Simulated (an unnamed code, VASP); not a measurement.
**ZnO: VASP beside the unnamed code**

```
Zn O
1.0
     5.32716    0.00000    0.00000
     0.00000    5.32716    0.00000
     0.00000    0.00000    3.14632
Zn O
4 4
Direct
  0.18197 0.18197 0.50000
  0.81803 0.81803 0.50000
  0.68197 0.31803 0.00000
  0.31803 0.68197 0.00000
  0.81725 0.18275 0.50000
  0.18275 0.81725 0.50000
  0.68275 0.68275 0.00000
  0.31725 0.31725 0.00000
```

Alike in both runs: task single point; functional PBE; k mesh 6 × 6 × 8; occupations gaussian, width 0.05 eV; no spin polarisation.

|  | VASP | unnamed code |
| --- | --- | --- |
| version | VASP 6.6.1 | unnamed code |
| potentials or method | VASP PAW PBE potentials, release 64 (Zn, O) | scalar-relativistic, plane waves, PAW |
| plane-wave cutoff (eV) | 600 | 500 |
| valence electrons in the cell | 72 | 72 |

|  | VASP | unnamed code | unnamed code less VASP |
| --- | --- | --- | --- |
| gap on the k mesh at the Fermi level (eV) | 0.89 | 0.90 | +0.010 |
| pressure (GPa) | 25.6 | 24.1 | -1.49 |
| traceless stress, the component that is largest in VASP (GPa) | 2.52 | 2.30 | -0.221 |
| rms of the force components (eV/Å) | 0.073 | 0.069 | -0.0031 |

Atom by atom the forces differ by 0.003 eV/Å (rms over components).

How long it took:

- unnamed code: 74 s of wall time on 2 threads of an Arm Neoverse N1, started by `dft run input.yaml --threads 2 --pin off --max-ram 4096MiB --backend cpu --events-out ev --progress --plain --runs-dir out`.

Each run was timed once on a host shared with other jobs, which can slow it. A run may also have computed things that aren't shown. The unnamed code was a development build.
